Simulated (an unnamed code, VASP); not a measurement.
Zn in VASP and in the unnamed code

```xyz
2
Lattice="2.6648 0.0000 0.0000 -1.3324 2.3078 0.0000 0.0000 0.0000 4.9467" Properties=species:S:1:pos:R:3 pbc="T T T"
Zn    0.0000    1.5385    1.2367
Zn    1.3324    0.7693    3.7100
```

Alike in both runs: task relaxation of cell and atoms; functional PBEsol; k mesh 17 × 17 × 8; occupations fermi-dirac, width 0.05 eV; no spin polarisation.

```csv
,VASP,unnamed code
version,VASP 6.6.1,unnamed code
potentials or method,"VASP PAW PBE potentials, release 64 (Zn)",plane-wave PAW DFT
plane-wave cutoff (eV),500,420
valence electrons in the cell,24,24
```

|  | VASP | unnamed code | unnamed code less VASP |
| --- | --- | --- | --- |
| relaxed volume (Å³/atom) | 14.08 | 14.02 | -0.065 |
| relaxed length of the cell vector where the two differ most in proportion (Å) | 2.641 | 2.636 | -0.0050 |

VASP's potentials were made for PBE, not for PBEsol, and the unnamed code warns of the same on its side.

Cost of the runs:

- unnamed code: 9.8 s of wall time on 2 threads of an AMD EPYC 7R13 (Zen 3), started by `dft run input.yaml --threads 2 --pin off --max-ram 30146MiB --backend cpu --events-out ev --progress --plain --runs-dir out`.

Each run was timed once on a host shared with other jobs, which can slow it. The unnamed code's time covers its whole relaxation, of 8 steps. The unnamed code was a development build. These times show the scale of the cost.
